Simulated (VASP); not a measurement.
Set up this calculation in VASP 6.6.1, as the native input.

```
Task                   : single point
Functional             : LDA
Potentials or basis    : VASP PAW LDA potentials, release 64 (Ni)
Cutoff                 : 520 eV
k mesh                 : 20 × 20 × 12
Occupations            : gaussian, width 0.15 eV
Spin                   : no spin polarisation
Dipole correction      : no
Further INCAR settings : ALGO = Fast; EDIFF = 1e-06; NBANDS = 17
```

The structure of Ni lies in POSCAR:

```
Ni
1.0
   -1.3590661858      1.3590661858      1.3590661858
    1.3590661858     -1.3590661858      1.3590661858
    2.7181323716      2.7181323716      0.0000000000
Ni
2
Direct
   -0.0256715306     -0.0572530548      0.0000000000
    0.5256715306      0.5572530548      0.5000000000
```

This cell differs from its parent crystal: atoms displaced along several vibrational modes.

The input as run:

INCAR

```
SYSTEM = Ni
ALGO     = Fast           ! electronic algorithm
EDIFF    = 1E-6           ! SCF threshold, eV
ENCUT    = 520            ! plane-wave cutoff, eV
GGA      = CA             ! functional
ISIF     = 2              ! what is computed and relaxed
ISMEAR   = 0              ! smearing method
LASPH    = .TRUE.         ! aspherical terms in the spheres
LCHARG   = .FALSE.        ! write CHGCAR
LREAL    = .FALSE.        ! projectors in reciprocal space
LWAVE    = .FALSE.        ! write WAVECAR
NBANDS   = 17             ! bands
NELM     = 60             ! most SCF steps
PREC     = Accurate       ! precision mode
SIGMA    = 0.15           ! smearing width, eV
```

KPOINTS

```
k-points
0
G
  20 20 12
  0 0 0
```

Potentials or basis: VASP PAW LDA potentials, release 64 (Ni).

Launch:

```console
$ cat potpaw_LDA.64/Ni/POTCAR > POTCAR
$ mpirun -np 1 vasp_std > vasp.out
```

Results of the run:

The pressure is 3.4 GPa. The largest force is 1.084 eV/Å. The band gap on the k mesh is zero (bands 10 and 11 overlap by 0.94 eV).

Caveat: the cell differs from its parent crystal (atoms displaced along several vibrational modes); the stress differs along the axes, from -0 to 5 GPa; the run has no spin polarisation; forces of over 1 eV/Å act on the atoms, so gaps and moduli don't describe the material at rest.

Wall time 11 min on 1 thread of Intel Xeon 8259CL, with other jobs on the host, peak memory 0.47 GiB.
